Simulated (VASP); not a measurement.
# Pt (Fm-3m) in VASP: single point with r2SCAN+rVV10

Aim: the single point of Pt with r2SCAN+rVV10.

Program: VASP 6.6.1. These are calculated values, not measurements. Logs are shortened: lines on timing, memory, paths and dates and some standing lists are left out, and cuts for length are marked.

## 1. The cell of the first run

It takes space group Fm-3m (No. 225, cubic). The conventional cell has a = 3.927 Å, b = 3.927 Å, c = 3.927 Å, α = 90.00°, β = 90.00°, γ = 90.00°. Within 3.7 Å of Pt (site symmetry m-3m) lie 12 Pt at 2.78 Å.

## 2. Single point, r2SCAN+rVV10

POSCAR reads:

```
Pt
1.0
    0.0000000000      1.9634195592      1.9634195592
    1.9634195592      0.0000000000      1.9634195592
    1.9634195592      1.9634195592      0.0000000000
Pt
1
Direct
    0.0000000000      0.0000000000      0.0000000000
```

INCAR.step1 reads:

```
SYSTEM = Pt
PREC = Accurate
ENCUT = 550
ISMEAR = -1
SIGMA = 0.1
LREAL = .FALSE.
LASPH = .TRUE.
NELM = 120
NBANDS = 11
GGA = PE
ALGO = Normal
EDIFF = 1E-5
LWAVE = .TRUE.
LCHARG = .FALSE.
GGA_COMPAT = .FALSE.
```

INCAR.step2 reads:

```
SYSTEM = Pt
PREC = Accurate
ENCUT = 550
EDIFF = 1E-6
ISMEAR = -1
SIGMA = 0.1
LREAL = .FALSE.
LASPH = .TRUE.
NELM = 120
ALGO = Normal
ISIF = 2
LWAVE = .FALSE.
LCHARG = .FALSE.
METAGGA = R2SCAN
LMIXTAU = .TRUE.
LUSE_VDW = .TRUE.
IVDW_NL = 2
BPARAM = 11.95
CPARAM = 0.0093
NBANDS = 11
ISTART = 1
GGA_COMPAT = .FALSE.
```

KPOINTS reads:

```
Automatic mesh
0
G
  12 12 12
  0 0 0
```

Potentials or basis: VASP PAW PBE potentials, release 64 (Pt).

The run is started by

```bash
$ cat potpaw_PBE.64/Pt/POTCAR > POTCAR
$ cp INCAR.step1 INCAR
$ mpirun -np 1 vasp_std > vasp.out
$ cp INCAR.step2 INCAR
$ mpirun -np 1 vasp_std > vasp.out
```

OUTCAR:

```text
SYSTEM = Pt
   PREC = Accurate
   ENCUT = 550
   EDIFF = 1E-6
   ISMEAR = -1
   LREAL = .FALSE.
   LASPH = .TRUE.
   NELM = 120
   ISIF = 2
   METAGGA = R2SCAN
   IVDW_NL = 2
   BPARAM = 11.95
   ISTART = 1

 ion  position               nearest neighbor table
   1  0.000  0.000  0.000-

  LATTYP: Found a face centered cubic cell.
 ALAT       =     3.9268391184

  Lattice vectors:

 A1 = (   0.0000000000,   1.9634195592,   1.9634195592)
 A2 = (   1.9634195592,   0.0000000000,   1.9634195592)
 A3 = (   1.9634195592,   1.9634195592,   0.0000000000)

Analysis of symmetry for initial positions (statically):
=====================================================================
 Subroutine PRICEL returns:
 Original cell was already a primitive cell.

 Routine SETGRP: Setting up the symmetry group for a
 face centered cubic supercell.

 Subroutine GETGRP returns: Found 48 space group operations
 (whereof 48 operations were pure point group operations)
 out of a pool of 48 trial point group operations.

The static configuration has the point symmetry O_h .

Analysis of symmetry for dynamics (positions and initial velocities):
=====================================================================
 Subroutine PRICEL returns:
 Original cell was already a primitive cell.

 Routine SETGRP: Setting up the symmetry group for a
 face centered cubic supercell.

 Subroutine GETGRP returns: Found 48 space group operations
 (whereof 48 operations were pure point group operations)
 out of a pool of 48 trial point group operations.

The dynamic configuration has the point symmetry O_h .

 Subroutine INISYM returns: Found 48 space group operations
 (whereof 48 operations are pure point group operations),
 and found     1 'primitive' translations

----------------------------------------------------------------------------------------

                                     Primitive cell

  volume of cell :      15.1380

  direct lattice vectors                    reciprocal lattice vectors
     0.000000000  1.963419559  1.963419559    -0.254657746  0.254657746  0.254657746
     1.963419559  0.000000000  1.963419559     0.254657746 -0.254657746  0.254657746
     1.963419559  1.963419559  0.000000000     0.254657746  0.254657746 -0.254657746

  length of vectors
     2.776694569  2.776694569  2.776694569     0.441080155  0.441080155  0.441080155

  position of ions in fractional coordinates (direct lattice)
     0.000000000  0.000000000  0.000000000

  ion indices of the primitive-cell ions
   primitive index   ion index
                 1           1

----------------------------------------------------------------------------------------

 KPOINTS: Automatic mesh

Automatic generation of k-mesh.
 Grid dimensions read from file:
 generate k-points for:   12   12   12

 Generating k-lattice:

  Cartesian coordinates                     Fractional coordinates (reciprocal lattice)
    -0.021221479  0.021221479  0.021221479     0.083333333  0.000000000  0.000000000
     0.021221479 -0.021221479  0.021221479     0.000000000  0.083333333  0.000000000
     0.021221479  0.021221479 -0.021221479     0.000000000  0.000000000  0.083333333

  Length of vectors
     0.036756680  0.036756680  0.036756680

  Shift w.r.t. Gamma in fractional coordinates (k-lattice)
     0.000000000  0.000000000  0.000000000

 Subroutine IBZKPT returns following result:
 ===========================================

 Found     72 irreducible k-points:

 Following reciprocal coordinates:
            Coordinates               Weight
  0.000000  0.000000  0.000000      1.000000
  0.083333  0.000000  0.000000      8.000000
  0.166667  0.000000  0.000000      8.000000
  0.250000  0.000000  0.000000      8.000000
  0.333333  0.000000  0.000000      8.000000
  0.416667  0.000000  0.000000      8.000000
[... 16 lines left out ...]
  0.500000  0.166667  0.000000     24.000000
 -0.416667  0.166667  0.000000     24.000000
 [... further k-points ...]
   k-points           NKPTS =     72   k-points in BZ     NKDIM =     72   number of bands    NBANDS=     11
   number of dos      NEDOS =    301   number of ions     NIONS =      1
   total plane-waves  NPLWV =  13824
   dimension x,y,z NGX =    24 NGY =   24 NGZ =   24
   dimension x,y,z NGXF=    48 NGYF=   48 NGZF=   48
   ions per type =               1
   NGX,Y,Z   is equivalent  to a cutoff of  14.37, 14.37, 14.37 a.u.
   NGXF,Y,Z  is equivalent  to a cutoff of  28.74, 28.74, 28.74 a.u.
 SYSTEM =  Pt
   PREC   = accura    normal or accurate (medium, high low for compatibility)
   ISTART =      1    job   : 0-new  1-cont  2-samecut
   ICHARG =      0    charge: 1-file 2-atom 10-const
   ISPIN  =      1    spin polarized calculation?
   LNONCOLLINEAR =      F non collinear calculations
   LSORBIT =      F    spin-orbit coupling
   LASPH  =      T    aspherical Exc in radial PAW
   ENCUT  =  550.0 eV  40.42 Ry    6.36 a.u.   5.31  5.31  5.31*2*pi/ulx,y,z
   NELM   =    120;   NELMIN=  2; NELMDL=  0     # of ELM steps
   EDIFF  = 0.1E-05   stopping-criterion for ELM
   LREAL  =      F    real-space projection
   EDIFFG = 0.1E-04   stopping-criterion for IOM
   NSW    =      0    number of steps for IOM
   IBRION =     -1    ionic relax: 0-MD 1-quasi-New 2-CG
   NFREE  =      0    steps in history (QN), initial steepest desc. (CG)
   ISIF   =      2    stress and relaxation
   ISYM   =      2    0-nonsym 1-usesym 2-fastsym
   POTIM  = 0.5000    time-step for ionic-motion
   TEBEG  =    0.0;   TEEND  =   0.0 temperature during run
   PSTRESS=    0.0 pullay stress
   NELECT =      10.0000    total number of electrons
   NUPDOWN=      -1.0000    fix difference up-down
   EMIN   =  10.00;   EMAX   =-10.00  energy-range for DOS
   EFERMI =   0.00;   METHOD = LEGACY
   ISMEAR =    -1;   SIGMA  =   0.10  broadening in eV -4-tet -1-fermi 0-gaus
   EFERMI_NEDOS =   21; number of points for ismear=-14 and -15
   IALGO  =     38    algorithm
   IMIX   =      4    mixing-type and parameters
     AMIX     =   0.40;   BMIX     =  1.00
     AMIX_MAG =   1.60;   BMIX_MAG =  1.00
  volume/ion in A,a.u.               =      15.14       102.16
  Fermi-wavevector in a.u.,A,eV,Ry     =   1.425777  2.694329 27.658483  2.032841
  Thomas-Fermi vector in A             =   2.546125
   LORBIT       =      0    0 simple, 1 ext, 2 COOP (PROOUT), +10 PAW based schemes
   METAGGA = R2SCAN    functional components
   LHFCALC =     F    Hartree Fock is set to
   AEXX    =    0.0000 exact exchange contribution
   IVDW_NL    =     2    kernel type
   BPARAM     =11.9500
   IVDW    =     0    specifies the selected vdW correction
   LEPSILON=     F    determine dielectric tensor
   LRPA    =     F    only Hartree local field effects (RPA)
 non-spin polarized calculation
  energy-cutoff  :      550.00
  volume of cell :       15.14
 maximum number of plane-waves:       459
 NGX is ok and might be reduce to    24

 number of electron      10.0000000 magnetization

 Free energy of the ion-electron system (eV)
  ---------------------------------------------------
  ext. energy  EPLUGINS =         0.00000000
  ---------------------------------------------------
  free energy    TOTEN  =       -51.37790963 eV

  energy without entropy =      -51.32889439  energy(sigma->0) =      -51.35340201

 E-fermi :  10.9734     XC(G=0): -14.6304

 val. band max:       10.9646207508   @ k =  -0.4167   0.3333   0.0833
 cond. band min:      10.9740833786   @ k =  -0.2500   0.4167   0.1667
 fundamental gap:      0.0094626278
 Fermi energy:        10.9733881173

 k-point     1 :       0.0000    0.0000    0.0000
  band No.  band energies     occupation
      1       0.4633      2.00000
      2       7.0522      2.00000
      3       7.0522      2.00000
      4       7.0522      2.00000
      5       9.2099      2.00000
      6       9.2099      2.00000
      7      26.4091      0.00000
      8      31.5549      0.00000
      9      31.5549      0.00000
     10      31.5549      0.00000
     11      37.3946      0.00000

 k-point     2 :       0.0833    0.0000    0.0000
  band No.  band energies     occupation
      1       0.7516      2.00000
      2       6.9281      2.00000
      3       7.1639      2.00000
      4       7.1639      2.00000
      5       9.1515      2.00000
      6       9.1515      2.00000
      7      26.8443      0.00000
      8      30.2123      0.00000
      9      31.9903      0.00000
     10      31.9903      0.00000
     11      38.7198      0.00000

 k-point     3 :       0.1667    0.0000    0.0000
  band No.  band energies     occupation
      1       1.5494      2.00000
      2       6.6827      2.00000
      3       7.3873      2.00000
      4       7.3873      2.00000
      5       9.1103      2.00000
      6       9.1103      2.00000
      7      27.6831      0.00000
      8      27.9213      0.00000
      9      33.1969      0.00000
     10      33.1969      0.00000
     11      37.0617      0.00000

 k-point     4 :       0.2500    0.0000    0.0000
  band No.  band energies     occupation
      1       2.5748      2.00000
      2       6.7113      2.00000
      3       7.4214      2.00000
      4       7.4214      2.00000
      5       9.4181      2.00000
      6       9.4181      2.00000
      7      24.9752      0.00000
      8      28.1853      0.00000
      9      34.6078      0.00000
     10      34.6078      0.00000
     11      35.6589      0.00000
[... 239 lines left out ...]
 k-point    22 :       0.4167    0.1667    0.0000
  band No.  band energies     occupation
      1       4.1141      2.00000
      2       6.3788      2.00000
      3       6.9149      2.00000
      4       7.9542      2.00000
      5      10.9019      1.34310
      6      11.5370      0.00711
      7      20.8800      0.00000
      8      27.7978      0.00000
      9      29.0976      0.00000
     10      31.0078      0.00000
     11      38.8565      0.00000

 k-point    23 :       0.5000    0.1667    0.0000
  band No.  band energies     occupation
      1       4.1847      2.00000
      2       6.3660      2.00000
      3       7.6995      2.00000
      4       7.7523      2.00000
      5      11.0409      0.67468
      6      13.5708      0.00000
      7      17.7503      0.00000
      8      26.9850      0.00000
      9      29.1908      0.00000
     10      29.6251      0.00000
     11      39.5117      0.00000

 k-point    24 :      -0.4167    0.1667    0.0000
  band No.  band energies     occupation
      1       4.2428      2.00000
      2       6.3791      2.00000
      3       7.6570      2.00000
      4       8.0285      2.00000
      5      10.6374      1.93288
      6      14.1620      0.00000
      7      17.2817      0.00000
      8      26.5300      0.00000
      9      28.7381      0.00000
     10      30.3584      0.00000
     11      39.0465      0.00000

 [... further k-points ...]

------------------------ aborting loop because EDIFF is reached ----------------------------------------

  FORCE on cell =-STRESS in cart. coord.  units (eV):
  Direction    XX          YY          ZZ          XY          YZ          ZX
  --------------------------------------------------------------------------------------
  -------------------------------------------------------------------------------------
  Total        0.1963606      0.1963606      0.1963606      0.0000000      0.0000000     -0.0000000
  in kB       20.7824004     20.7824004     20.7824004      0.0000000      0.0000000     -0.0000000
  external PRESSURE =      20.7824004 kB  Pullay stress =       0.0000000 kB

 VOLUME and BASIS-vectors are now :
 -----------------------------------------------------------------------------
  energy-cutoff  :      550.00
  volume of cell :       15.14
      direct lattice vectors                 reciprocal lattice vectors
     0.000000000  1.963419559  1.963419559    -0.254657746  0.254657746  0.254657746
     1.963419559  0.000000000  1.963419559     0.254657746 -0.254657746  0.254657746
     1.963419559  1.963419559  0.000000000     0.254657746  0.254657746 -0.254657746

 POSITION                                       TOTAL-FORCE (eV/Angst)
 -----------------------------------------------------------------------------------
      0.00000      0.00000      0.00000         0.000000      0.000000     -0.000000
 -----------------------------------------------------------------------------------
    total drift:                                0.000000     -0.000000     -0.000000

  FREE ENERGIE OF THE ION-ELECTRON SYSTEM (eV)
  ---------------------------------------------------
  free  energy   TOTEN  =       -51.3779096285 eV

  energy  without entropy=      -51.3288943910  energy(sigma->0) =      -51.35340201
```

It used 54 s of CPU time on 1 thread of Intel Xeon 8481C, on a shared host.

What came out:

| Item | Value |
| --- | --- |
| Free energy | -51.3779 eV |
| Pressure | 2.1 GPa |
| Band gap on the k mesh | zero (bands 5 and 6 overlap by 2.36 eV) |

Caveat: the PAW data sets were made with another functional, which shifts forces and pressure a little; spin-orbit coupling is left out, which moves the levels of the heavy elements.
